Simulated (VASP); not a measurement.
Si, 12 atoms in the cell. Symmetry: Cmcm, No. 63, orthorhombic system. The conventional cell has a = 3.229 Å, b = 9.045 Å, c = 12.570 Å, α = 90.00°, β = 90.00°, γ = 90.00°. Si (site symmetry m) has 4 Si at 1.99 to 2.13 Å within 2.6 Å. Si (site symmetry m) has 4 Si at 2.03 to 2.33 Å within 2.7 Å. Within 2.6 Å of Si (site symmetry m) lie 4 Si at 1.99 to 2.34 Å. 

| Item | Value |
| --- | --- |
| Program | VASP 6.6.1 |
| Task | single point |
| Functional | LDA |
| Potentials or basis | VASP PAW LDA potentials, release 64 (Si) |
| Cutoff | 520 eV |
| k mesh | 10 × 10 × 4 |
| Occupations | gaussian, width 0.03 eV |
| Spin | no spin polarisation |
| Dipole correction | no |
| Further INCAR settings | ALGO = Normal; EDIFF = 1e-06; NBANDS = 36 |

Potentials or basis: VASP PAW LDA potentials, release 64 (Si).

The run is started by

```sh
$ cat potpaw_LDA.64/Si/POTCAR > POTCAR
$ mpirun -np 1 vasp_std > vasp.out
```

Hardware: 1 thread of Intel(R) Xeon(R) 6975P-C (Granite Rapids), on a shared host.

Problem. Estimate the wall time of this run.

Solution. It took 6.1 min on 1 thread of Intel(R) Xeon(R) 6975P-C (Granite Rapids), with other jobs on the host, peak memory 0.52 GiB. Counts: scf iterations 15, k points 93.
